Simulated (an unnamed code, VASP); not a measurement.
**Ca in VASP and in the unnamed code**

```
Ca
1.0
     0.00000    2.75644    2.75644
     2.75644    0.00000    2.75644
     2.75644    2.75644    0.00000
Ca
1
Direct
  0.00000 0.00000 0.00000
```

Change from the starting cell: volume scaled by 0.96.

Alike in both runs: task single point; functional LDA; k mesh 8 × 8 × 8; occupations methfessel-paxton of order 1, width 0.2 eV; no spin polarisation.

```csv
,VASP,unnamed code
version,VASP 6.6.1,unnamed code
potentials or method,"VASP PAW LDA potentials, release 64 (Ca_sv)",unnamed-code PAW
plane-wave cutoff (eV),520,420
valence electrons in the cell,10,10
```

```csv
,VASP,unnamed code,unnamed code less VASP
gap on the k mesh at the Fermi level (eV),none,none,-
pressure (GPa),-1.6,-1.6,-0.03
```

LDA's correlation is that of Perdew and Zunger in VASP and of Perdew and Wang (1992) in the unnamed code. A gap of «none» marks a metal or a gap that the smearing closes.

Time and hardware:

- unnamed code: 0.96 s of wall time on 1 thread of an Intel Xeon at 2.3 GHz, started by `dft run input.yaml --threads 1 --pin off --max-ram 3584MiB --backend cpu --events-out ev --progress --plain --runs-dir out`.

Each run was timed once on a host shared with other jobs, which can slow it. A run may also have computed things that aren't shown. The unnamed code was a development build.
